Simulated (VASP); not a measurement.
Runs of VASP 6.6.1 on CoO. The structure is that of space group Pm-3m (No. 221), or close to it. The cells are those of the table. 

```tsv
task	potentials or basis	spin	cell	cutoff (eV)	gap on the mesh (eV)	pressure (GPa)
single point	VASP PAW PBE potentials, release 64 (Co, O)	off	a = 2.812 Å, 2 atoms	600	none	-33.8
single point	VASP PAW PBE potentials, release 64 (Co, O)	off	a = 2.625 Å, 2 atoms	600	none	-17.2
relaxation of cell and atoms	VASP PAW PBE potentials, release 64 (Co_sv, O)	collinear, ferromagnetic start	relaxed from a = 2.660 Å, 2 atoms	700	1.03	0.0
single point	VASP PAW PBE potentials, release 64 (Co, O)	off	a = 2.696 Å, 2 atoms	600	none	(a)
single point	VASP PAW PBE potentials, release 64 (Co, O)	off	a = 2.588 Å, 2 atoms	600	none	(b)
single point	VASP PAW PBE potentials, release 64 (Co, O)	off	a = 2.470 Å, 2 atoms	600	none	23.5
```

Alike in all rows: level PBE+U; Co d U = 3.32 eV; k mesh 10 × 10 × 10; smearing gaussian 0.02 eV.

Problem. Estimate the missing entries.

Solution. (a) -26.3; (b) -10.6.

Caveats: an odd number of electrons without spin polarisation forces a metal (at least some runs); a magnetic or distorted state may lie lower (at least some runs); U without spin polarisation on a metal has little footing (at least some runs); the cell stands under tension (at least some runs); a cell with one magnetic atom can't hold antiferromagnetic order, which such compounds often take (at least some runs); the cell stands under pressure (at least some runs).

A k mesh can miss the band edges.

A gap of «none» marks levels without a gap at the run's occupations.

The runs don't all hold the same shells in valence.

Wall times with 2 atoms in the input: PBE+U single point (5 runs), 14 to 23 s each; PBE+U cell relaxation, 2.5 min. They ran on one MPI rank of various Intel Xeon processors. Launch command: `mpirun -np 1 vasp_std > vasp.out`. Each time covers all that its run computed. The hosts were shared with other jobs, which can slow a run.
